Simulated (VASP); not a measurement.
# Si4N (Immm) in VASP: notebook

Si4N is run at these levels: PBE; tasks: single point.

All numbers are computed with VASP 6.6.1; they aren't measurements. Logs are shortened: lines on timing, memory, paths and dates and some standing lists are left out, and cuts for length are marked.

## 1. The cell of the first run

Symmetry: Immm, No. 71, orthorhombic system. The conventional cell has a = 4.565 Å, b = 5.068 Å, c = 7.559 Å, α = 90.00°, β = 90.00°, γ = 90.00°. Within 2.2 Å of Si (site symmetry mm2) lie 1 N at 1.69 Å. Within 3.1 Å of Si (site symmetry mm2) lie 5 Si at 2.38 to 2.58 Å and 2 N at 2.80 Å. Within 2.2 Å of N (site symmetry mmm) lie 2 Si at 1.69 Å.

The cell was generated, and may not be a known phase.

## 2. Single point, PBE, collinear spin, ferromagnetic start

File INCAR:

```
SYSTEM = Si4N
  ALGO = Normal
  EDIFF = 1E-6
  ENCUT = 520
  GGA = PE
  ISIF = 2
  ISMEAR = 0
  ISPIN = 2
  LASPH = .True.
  LCHARG = .False.
  LORBIT = 11
  LREAL = .False.
  LWAVE = .False.
  MAGMOM = 0 0 0 0 1
  NBANDS = 22
  NELM = 150
  PREC = Accurate
  SIGMA = 0.1
```

File KPOINTS:

```
k-points
0
Gamma
  6 6 6
  0 0 0
```

File POSCAR:

```
Si4N
1.0
   -2.2823491115      2.5337756972      3.7792864906
    2.2823491115     -2.5337756972      3.7792864906
    2.2823491115      2.5337756972     -3.7792864906
Si N
4 1
Direct
    0.2765520128      0.2765520128      0.0000000000
    0.7234479872      0.7234479872      0.0000000000
    0.8424102937      0.3424102937      0.5000000000
    0.1575897063      0.6575897063      0.5000000000
    0.5000000000      0.5000000000      0.0000000000
```

Potentials or basis: VASP PAW PBE potentials, release 64 (Si, N).

Command:

```bash
> cat potpaw_PBE.64/Si/POTCAR potpaw_PBE.64/N/POTCAR > POTCAR
> mpirun -np 1 vasp_std > vasp.out
```

OUTCAR:

```text
SYSTEM = Si4N
   EDIFF = 1E-6
   ENCUT = 520
   GGA = PE
   ISIF = 2
   ISMEAR = 0
   ISPIN = 2
   LASPH = .True.
   LORBIT = 11
   LREAL = .False.
   NELM = 150
   PREC = Accurate

 ion  position               nearest neighbor table
   1  0.277  0.277  0.000-   5 1.69   4 2.45   4 2.45   3 2.58   3 2.58
   2  0.723  0.723  0.000-   5 1.69   3 2.45   3 2.45   4 2.58   4 2.58
   3  0.842  0.342  0.500-   4 2.38   2 2.45   2 2.45   1 2.58   1 2.58
   4  0.158  0.658  0.500-   3 2.38   1 2.45   1 2.45   2 2.58   2 2.58
   5  0.500  0.500  0.000-   1 1.69   2 1.69

  LATTYP: Found a body centered orthorhombic cell.
 ALAT       =     4.5646982230
 B/A-ratio  =     1.1101613178
 C/A-ratio  =     1.6558757254

  Lattice vectors:

 A1 = (  -2.2823491115,   2.5337756972,   3.7792864906)
 A2 = (   2.2823491115,  -2.5337756972,   3.7792864906)
 A3 = (   2.2823491115,   2.5337756972,  -3.7792864906)

Analysis of symmetry for initial positions (statically):
=====================================================================
 Subroutine PRICEL returns:
 Original cell was already a primitive cell.

 Routine SETGRP: Setting up the symmetry group for a
 body centered orthorhombic supercell.

 Subroutine GETGRP returns: Found  8 space group operations
 (whereof  8 operations were pure point group operations)
 out of a pool of  8 trial point group operations.

The static configuration has the point symmetry D_2h.

Analysis of symmetry for dynamics (positions and initial velocities):
=====================================================================
 Subroutine PRICEL returns:
 Original cell was already a primitive cell.

 Routine SETGRP: Setting up the symmetry group for a
 body centered orthorhombic supercell.

 Subroutine GETGRP returns: Found  8 space group operations
 (whereof  8 operations were pure point group operations)
 out of a pool of  8 trial point group operations.

The dynamic configuration has the point symmetry D_2h.

Analysis of structural, dynamic, and magnetic symmetry:
=====================================================================
 Subroutine PRICEL returns:
 Original cell was already a primitive cell.

 Routine SETGRP: Setting up the symmetry group for a
 body centered orthorhombic supercell.

 Subroutine GETGRP returns: Found  8 space group operations
 (whereof  8 operations were pure point group operations)
 out of a pool of  8 trial point group operations.

The overall configuration has the point symmetry D_2h.

 Subroutine INISYM returns: Found  8 space group operations
 (whereof  8 operations are pure point group operations),
 and found     1 'primitive' translations

----------------------------------------------------------------------------------------

                                     Primitive cell

  volume of cell :      87.4219

  direct lattice vectors                    reciprocal lattice vectors
    -2.282349111  2.533775697  3.779286491     0.000000000  0.197333963  0.132300105
     2.282349111 -2.533775697  3.779286491     0.219072533  0.000000000  0.132300105
     2.282349111  2.533775697 -3.779286491     0.219072533  0.197333963  0.000000000

  length of vectors
     5.090397148  5.090397148  5.090397148     0.237579483  0.255922043  0.294844819

  position of ions in fractional coordinates (direct lattice)
     0.276552013  0.276552013  0.000000000
     0.723447987  0.723447987  0.000000000
     0.842410294  0.342410294  0.500000000
     0.157589706  0.657589706  0.500000000
     0.500000000  0.500000000  0.000000000

  ion indices of the primitive-cell ions
   primitive index   ion index
                 1           1
                 2           2
                 3           3
                 4           4
                 5           5

----------------------------------------------------------------------------------------

 KPOINTS: k-points

Automatic generation of k-mesh.
 Grid dimensions read from file:
 generate k-points for:    6    6    6

[... 21 lines left out ...]
  0.166667 -0.000000  0.000000      4.000000
  0.333333 -0.000000  0.000000      4.000000
  0.500000 -0.000000  0.000000      2.000000
 -0.000000  0.166667  0.000000      4.000000
  0.166667  0.166667  0.000000      8.000000
[... 16 lines left out ...]
 -0.166667  0.166667  0.166667      2.000000
  0.166667  0.333333  0.166667      4.000000
 [... further k-points ...]
   k-points           NKPTS =     46   k-points in BZ     NKDIM =     46   number of bands    NBANDS=     22
   number of dos      NEDOS =    301   number of ions     NIONS =      5
   total plane-waves  NPLWV =  64000
   dimension x,y,z NGX =    40 NGY =   40 NGZ =   40
   dimension x,y,z NGXF=    80 NGYF=   80 NGZF=   80
   ions per type =               4   1
   NGX,Y,Z   is equivalent  to a cutoff of  13.06, 13.06, 13.06 a.u.
   NGXF,Y,Z  is equivalent  to a cutoff of  26.13, 26.13, 26.13 a.u.
 SYSTEM =  Si4N
   PREC   = accura    normal or accurate (medium, high low for compatibility)
   ISTART =      0    job   : 0-new  1-cont  2-samecut
   ICHARG =      2    charge: 1-file 2-atom 10-const
   ISPIN  =      2    spin polarized calculation?
   LNONCOLLINEAR =      F non collinear calculations
   LSORBIT =      F    spin-orbit coupling
   LASPH  =      T    aspherical Exc in radial PAW
   ENCUT  =  520.0 eV  38.22 Ry    6.18 a.u.   9.46  9.46  9.46*2*pi/ulx,y,z
   NELM   =    150;   NELMIN=  2; NELMDL= -5     # of ELM steps
   EDIFF  = 0.1E-05   stopping-criterion for ELM
   LREAL  =      F    real-space projection
   EDIFFG = 0.1E-04   stopping-criterion for IOM
   NSW    =      0    number of steps for IOM
   IBRION =     -1    ionic relax: 0-MD 1-quasi-New 2-CG
   NFREE  =      0    steps in history (QN), initial steepest desc. (CG)
   ISIF   =      2    stress and relaxation
   ISYM   =      2    0-nonsym 1-usesym 2-fastsym
   POTIM  = 0.5000    time-step for ionic-motion
   TEBEG  =    0.0;   TEEND  =   0.0 temperature during run
   PSTRESS=    0.0 pullay stress
   NELECT =      21.0000    total number of electrons
   NUPDOWN=      -1.0000    fix difference up-down
   EMIN   =  10.00;   EMAX   =-10.00  energy-range for DOS
   EFERMI =   0.00;   METHOD = LEGACY
   ISMEAR =     0;   SIGMA  =   0.10  broadening in eV -4-tet -1-fermi 0-gaus
   EFERMI_NEDOS =   21; number of points for ismear=-14 and -15
   IALGO  =     38    algorithm
   IMIX   =      4    mixing-type and parameters
     AMIX     =   0.40;   BMIX     =  1.00
     AMIX_MAG =   1.60;   BMIX_MAG =  1.00
  volume/ion in A,a.u.               =      17.48       117.99
  Fermi-wavevector in a.u.,A,eV,Ry     =   1.017672  1.923122 14.090965  1.035657
  Thomas-Fermi vector in A             =   2.151086
   LORBIT       =     11    0 simple, 1 ext, 2 COOP (PROOUT), +10 PAW based schemes
   GGA     = PE    functional components
   LHFCALC =     F    Hartree Fock is set to
   AEXX    =    0.0000 exact exchange contribution
   IVDW    =     0    specifies the selected vdW correction
   LEPSILON=     F    determine dielectric tensor
   LRPA    =     F    only Hartree local field effects (RPA)
 spin polarized calculation
 Gauss-broadening in eV      SIGMA  =   0.10
  energy-cutoff  :      520.00
  volume of cell :       87.42
 maximum number of plane-waves:      2386
 NGX is ok and might be reduce to    40

 number of electron      21.0000000 magnetization       0.0012003

 number of electron      21.0000000 magnetization      -0.0000334

 Free energy of the ion-electron system (eV)
  ---------------------------------------------------
  ext. energy  EPLUGINS =         0.00000000
  ---------------------------------------------------
  free energy    TOTEN  =       -28.26300338 eV

  energy without entropy =      -28.25522116  energy(sigma->0) =      -28.25911227

 E-fermi :   5.7259     XC(G=0):  -9.5487

 val. band max:        5.7149851894   @ k =   0.3333  -0.3333   0.1667
 cond. band min:       5.7743746477   @ k =   0.3333   0.3333   0.0000
 fundamental gap:      0.0593894583
 Fermi energy:         5.7259376929

 spin component 1

 k-point     1 :       0.0000    0.0000    0.0000
  band No.  band energies     occupation
      1     -10.2804      1.00000
      2      -4.5185      1.00000
      3      -2.9271      1.00000
      4       0.1358      1.00000
      5       0.7680      1.00000
      6       1.2796      1.00000
[... 589 lines left out ...]
     21      13.5683      0.00000
     22      14.1009      0.00000

 [... further k-points ...]

 spin component 2

 k-point     1 :       0.0000    0.0000    0.0000
  band No.  band energies     occupation
      1     -10.2804      1.00000
      2      -4.5185      1.00000
      3      -2.9271      1.00000
      4       0.1358      1.00000
      5       0.7680      1.00000
      6       1.2796      1.00000
[... 589 lines left out ...]
     21      13.5682      0.00000
     22      14.1009      0.00000

 [... further k-points ...]

------------------------ aborting loop because EDIFF is reached ----------------------------------------

  FORCE on cell =-STRESS in cart. coord.  units (eV):
  Direction    XX          YY          ZZ          XY          YZ          ZX
  --------------------------------------------------------------------------------------
  -------------------------------------------------------------------------------------
  Total       -0.0981004      0.0906001     -0.0997816      0.0000000      0.0000000      0.0000000
  in kB       -1.7978816      1.6604242     -1.8286933      0.0000000      0.0000000      0.0000000
  external PRESSURE =      -0.6553836 kB  Pullay stress =       0.0000000 kB

 VOLUME and BASIS-vectors are now :
 -----------------------------------------------------------------------------
  energy-cutoff  :      520.00
  volume of cell :       87.42
      direct lattice vectors                 reciprocal lattice vectors
    -2.282349111  2.533775697  3.779286491     0.000000000  0.197333963  0.132300105
     2.282349111 -2.533775697  3.779286491     0.219072533  0.000000000  0.132300105
     2.282349111  2.533775697 -3.779286491     0.219072533  0.197333963  0.000000000

 POSITION                                       TOTAL-FORCE (eV/Angst)
 -----------------------------------------------------------------------------------
      0.00000      0.00000      2.09034         0.000000      0.000000     -0.013492
      0.00000      0.00000      5.46823        -0.000000     -0.000000      0.013492
      0.00000      2.53378      2.58813        -0.000000      0.000000      0.035896
      2.28235     -0.00000      1.19115         0.000000     -0.000000     -0.035896
      0.00000      0.00000      3.77929         0.000000     -0.000000     -0.000000
 -----------------------------------------------------------------------------------
    total drift:                               -0.000000     -0.000000     -0.000000

  FREE ENERGIE OF THE ION-ELECTRON SYSTEM (eV)
  ---------------------------------------------------
  free  energy   TOTEN  =       -28.2630033848 eV

  energy  without entropy=      -28.2552211571  energy(sigma->0) =      -28.25911227

 total charge

# of ion       s       p       d       tot
------------------------------------------
    1        0.763   0.862   0.000   1.625
    2        0.763   0.862   0.000   1.625
    3        0.808   0.820   0.000   1.628
    4        0.808   0.820   0.000   1.628
    5        1.270   2.503   0.000   3.773
--------------------------------------------------
tot          4.412   5.867   0.000  10.279

 magnetization (x)

# of ion       s       p       d       tot
------------------------------------------
    1        0.000  -0.000   0.000  -0.000
    2        0.000  -0.000   0.000  -0.000
    3       -0.000  -0.000   0.000  -0.000
    4       -0.000  -0.000   0.000  -0.000
    5       -0.000  -0.000   0.000  -0.000
--------------------------------------------------
tot         -0.000  -0.000   0.000  -0.000
```

Wall time 3.8 min (1 thread of Intel Xeon Platinum 8488C (Sapphire Rapids), shared host); peak memory 0.35 GiB.

Results:

```
Free energy                                           : -28.2630 eV
Pressure                                              : -0.1 GPa
Largest force                                         : 0.036 eV/Å
Net moment                                            : 0.00 μB per cell
Valence electrons inside the program's atomic spheres : Si 1.62, 1.63 (each value once); N 3.77
```

Forces on the atoms (eV/Å):
```
Si   0.000  0.000 -0.013
Si   0.000  0.000  0.013
Si   0.000  0.000  0.036
Si   0.000  0.000 -0.036
N    0.000  0.000  0.000
```

Stress tensor (GPa, compression positive):
```
-0.18  0.00  0.00
 0.00  0.17  0.00
 0.00  0.00 -0.18
```

Levels at points of the mesh, in eV from the Fermi level:
Spin up:
```csv
k point,band 8,band 9,band 10,band 11,band 12,band 13,band 14,band 15
"(0.00, 0.00, 0.00)",-3.89,-3.14,-1.86,-1.52,1.52,2.14,3.32,3.35
"(0.50, 0.00, 0.00)",-2.29,-2.20,-1.13,-0.88,-0.34,1.82,2.26,3.59
"(0.00, 0.50, 0.00)",-3.09,-2.61,-1.75,-0.09,3.28,3.46,3.98,4.88
"(0.50, 0.50, 0.00)",-2.20,-1.27,-0.72,1.75,1.86,3.03,3.08,3.44
"(0.50, 0.50, 0.50)",-1.79,-1.08,-0.61,-0.59,-0.17,2.39,3.66,4.28
```
Spin down:
| k point | band 8 | band 9 | band 10 | band 11 | band 12 | band 13 | band 14 | band 15 |
| --- | --- | --- | --- | --- | --- | --- | --- | --- |
| (0.00, 0.00, 0.00) | -3.89 | -3.14 | -1.86 | -1.52 | 1.52 | 2.14 | 3.32 | 3.35 |
| (0.50, 0.00, 0.00) | -2.29 | -2.20 | -1.13 | -0.88 | -0.34 | 1.82 | 2.26 | 3.59 |
| (0.00, 0.50, 0.00) | -3.09 | -2.61 | -1.75 | -0.09 | 3.28 | 3.46 | 3.98 | 4.88 |
| (0.50, 0.50, 0.00) | -2.20 | -1.27 | -0.72 | 1.75 | 1.86 | 3.03 | 3.08 | 3.44 |
| (0.50, 0.50, 0.50) | -1.79 | -1.08 | -0.61 | -0.59 | -0.17 | 2.39 | 3.66 | 4.28 |

## 3. Single point, PBE

This run uses another cell than the first one, of 17.65 Å³/atom.

File INCAR:

```
SYSTEM = Si4N
PREC     = Accurate       ! precision mode
ENCUT    = 520            ! plane-wave cutoff, eV
EDIFF    = 1E-6           ! SCF threshold, eV
ISMEAR   = 0              ! smearing method
SIGMA    = 0.1            ! smearing width, eV
LREAL    = .FALSE.        ! projectors in reciprocal space
LASPH    = .TRUE.         ! aspherical terms in the spheres
NELM     = 80             ! most SCF steps
ALGO     = Normal         ! electronic algorithm
ISIF     = 2              ! what is computed and relaxed
LWAVE    = .FALSE.        ! write WAVECAR
LCHARG   = .TRUE.         ! write CHGCAR
GGA      = PE             ! functional
LELF     = .TRUE.         ! ELF
LVHAR    = .TRUE.       
NBANDS   = 18             ! bands
```

File KPOINTS:

```
regular mesh
0
G
  12 12 12
  0 0 0
```

File POSCAR:

```
Si4N
1.0
   -2.2111908808      2.5932758544      3.8474288799
    2.2111908808     -2.5932758544      3.8474288799
    2.2111908808      2.5932758544     -3.8474288799
Si N
4 1
Direct
    0.2815949796      0.2815949796      0.0000000000
    0.7184050204      0.7184050204      0.0000000000
    0.8468942253      0.3468942253      0.5000000000
    0.1531057747      0.6531057747      0.5000000000
    0.5000000000      0.5000000000      0.0000000000
```

Potentials or basis: VASP PAW PBE potentials, release 64 (Si, N).

Command:

```bash
> cat potpaw_PBE.64/Si/POTCAR potpaw_PBE.64/N/POTCAR > POTCAR
> mpirun -np 1 vasp_std > vasp.out
```

Run time: 5.9 min. Hardware: 1 thread of Intel Xeon Platinum 8488C (Sapphire Rapids), shared host; peak memory 0.49 GiB.

Results (log left out):

| Item | Value |
| --- | --- |
| Free energy | -28.2614 eV |
| Pressure | -0.1 GPa |
| Largest force | 0.005 eV/Å |
| Band gap on the k mesh | zero (an odd number of electrons rules out a gap without spin polarisation) |

Forces on the atoms (eV/Å):
```
Si   0.000  0.000 -0.003
Si   0.000  0.000  0.003
Si   0.000  0.000  0.005
Si   0.000  0.000 -0.005
N    0.000  0.000  0.000
```

Levels at points of the mesh, in eV from the Fermi level:
```
           k point  band 7  band 8  band 9  band 10  band 11  band 12  band 13  band 14  band 15  band 16
(0.00, 0.00, 0.00)   -4.34   -3.76   -3.17    -1.59    -1.56     1.67     2.35     2.99     3.48     3.89
(0.50, 0.00, 0.00)   -3.35   -2.49   -1.98    -0.93    -0.80    -0.66     1.44     2.05     3.48     4.69
(0.00, 0.50, 0.00)   -4.65   -3.05   -2.73    -2.15    -0.14     2.91     3.57     4.40     4.70     5.03
(0.50, 0.50, 0.00)   -4.45   -2.44   -1.40    -0.93     1.48     1.65     2.64     2.74     3.20     5.74
(0.50, 0.50, 0.50)   -3.64   -1.85   -1.18    -0.80    -0.68     0.08     2.48     3.52     4.41     4.79
```

Caveat: an odd number of electrons without spin polarisation forces a metal; a magnetic or distorted state may lie lower.

The gap in the log of VASP goes by the Fermi energy; the results here count the filled bands.